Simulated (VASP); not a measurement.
The system is CmSe2.

```
Cm Se
1.0
     0.00000    3.40466    3.40466
     3.40466    0.00000    3.40466
     3.40466    3.40466    0.00000
Cm Se
1 2
Direct
  0.00000 0.00000 0.00000
  0.25000 0.25000 0.25000
  0.75000 0.75000 0.75000
```

Base run:

| Quantity | Value |
| --- | --- |
| Program | VASP 6.6.1 |
| Functional | LDA |
| Potentials or basis | VASP PAW LDA potentials, release 64 (Cm, Se) |
| Cutoff | 500 eV |
| k mesh | 5 × 5 × 5 |
| Occupations | gaussian, width 0.05 eV |
| Spin | collinear spin |
| Starting moments | [7.47, -0.2, -0.2] μB |
| Fixed moment | 6.6 μB |
| Hubbard terms | Cm f U = 6.0 eV |

Its results: pressure -0.2 GPa; site moments Cm +6.80; Se -0.15 μB.

Question: The run is repeated on the same cell with these changes: fixed moment from 6.6 μB to 3 μB; moments at the start from [7.47, -0.2, -0.2] to [3.0, 0.0, 0.0]. What comes out?

Answer: Pressure 0.6 GPa; site moments Cm +4.57; Se -0.49 μB.

Caveats: the magnetic or orbital state may not be the lowest; the total moment is fixed, so each spin has its own Fermi level and the state may be an excited one.

Of two timed runs behind this (LDA+U single point; inputs of 3 atoms), the shorter took 2.3 min of wall time and the longer 2.7 min, on one MPI rank of Intel Xeon 8259CL. Launch command: `mpirun -np 1 vasp_std > vasp.out`. The hosts were shared with other jobs.
